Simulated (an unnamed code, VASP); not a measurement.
**One calculation of ZnCu2, two programs**

INCAR

```
SYSTEM = ZnCu2
PREC = Accurate
ENCUT = 600
EDIFF = 1E-6
ISMEAR = 1
SIGMA = 0.05
LREAL = .False.
LASPH = .True.
NELM = 120
ALGO = Normal
ISIF = 2
LWAVE = .False.
LCHARG = .False.
GGA = PS
NBANDS = 24
GGA_COMPAT = .False.
```

The input KPOINTS:

```
Automatic mesh
0
Gamma
  7 7 3
  0 0 0
```

Contents of POSCAR:

```
ZnCu2
1.0
    2.5803198140      0.0000000000      0.0000000000
   -1.2901599070      2.2346225538      0.0000000000
    0.0000000000      0.0000000000      6.2253991466
Zn Cu
1 2
Direct
    0.0000000000      0.0000000000      0.0000000000
    0.3333333333      0.6666666667      0.6616598167
    0.6666666667      0.3333333333      0.3383401833
```

Input for the unnamed code:

```yaml
crystal:
  lattice:
    - [2.580319814003967, 1.4338828515218712e-35, 4.802960963895765e-18]
    - [-1.2901599070019836, 2.234622553795922, 1.0856882073304765e-17]
    - [1.1698477240029532e-17, 3.7288896202594124e-17, 6.225399146636392]
  atoms:
    - { symbol: Zn, position: [-1.0176909554810214e-32, 2.0997405414080588e-83, -1.508812602940378e-66] }
    - { symbol: Cu, position: [0.33333333333333337, 0.6666666666666666, 0.6616598167405429] }
    - { symbol: Cu, position: [0.6666666666666666, 0.3333333333333333, 0.3383401832594572] }
basis:
  ecutwfc: 517.016338673772
kpoints:
  mp_grid:
    grid: [7, 7, 3]
hamiltonian:
  xc: pbesol
  pseudopotentials:
    kind: paw
scf:
  occupations:
    method: methfessel_paxton
    width: 0.05
output:
  forces: true
  stress: true
```

Alike in both runs: task single point; functional PBEsol; k mesh 7 × 7 × 3; occupations methfessel-paxton of order 1, width 0.05 eV; no spin polarisation.

|  | VASP | unnamed code |
| --- | --- | --- |
| version | VASP 6.6.1 | unnamed code |
| potentials or method | VASP PAW PBE potentials, release 64 (Zn, Cu), cutoff 600 eV | plane waves, PAW |
| valence electrons in the cell | 34 | 50 |

|  | VASP | unnamed code | unnamed code less VASP |
| --- | --- | --- | --- |
| pressure (GPa) | 1.1 | 0.2 | -0.94 |
| traceless stress, the component that is largest in VASP (GPa) | -1.84 | -1.85 | -0.010 |
| rms of the force components (eV/Å) | 0.014 | 0.018 | +0.0045 |

VASP's potentials were made for PBE, not for PBEsol. Atom by atom the forces differ by 0.005 eV/Å (rms over components). VASP's potentials hold 34 valence electrons a cell and the unnamed code's 50, so a difference there can come from the potentials and not from the codes.

The k mesh is coarse, so the values compare programs but aren't converged.
